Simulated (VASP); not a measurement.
Wanted: the native input for a VASP 6.6.1 run.

```
Task                   : single point
Functional             : PBE
Potentials or basis    : VASP PAW PBE potentials, release 64 (Cd)
Cutoff                 : 520 eV
k mesh                 : 12 × 12 × 12
Occupations            : gaussian, width 0.1 eV
Spin                   : no spin polarisation
Dipole correction      : no
Further INCAR settings : ALGO = Normal; EDIFF = 1e-06; NBANDS = 12
```

The structure of Cd lies in POSCAR:

```
Cd
1.0
    1.6674371814      0.9626953055      2.3955649839
   -1.6674371814      0.9626953055      2.3955649839
    0.0000000000     -1.9253906110      2.3955649839
Cd
1
Direct
    0.0000000000      0.0000000000      0.0000000000
```

These files were run (other wordings do the same):

INCAR

```
SYSTEM = Cd
  PREC = Accurate
  ENCUT = 520
  EDIFF = 1E-6
  ISMEAR = 0
  SIGMA = 0.1
  LREAL = .False.
  LASPH = .True.
  NELM = 100
  ALGO = Normal
  ISIF = 2
  LWAVE = .False.
  LCHARG = .True.
  GGA = PE
  LELF = .True.
  LVHAR = .True.
  NBANDS = 12
```

KPOINTS

```
Automatic mesh
0
Gamma
  12 12 12
  0 0 0
```

Potentials or basis: VASP PAW PBE potentials, release 64 (Cd).

Run with:

```sh
$ cat potpaw_PBE.64/Cd/POTCAR > POTCAR
$ mpirun -np 1 vasp_std > vasp.out
```

It gave:

```json
{
 "Pressure": "0.2 GPa",
 "Band gap on the k mesh": "zero (bands 6 and 7 overlap by 3.02 eV)"
}
```

Wall time 11 s on 1 thread of Intel(R) Xeon(R) 6975P-C (Granite Rapids), with other jobs on the host, peak memory 0.17 GiB.
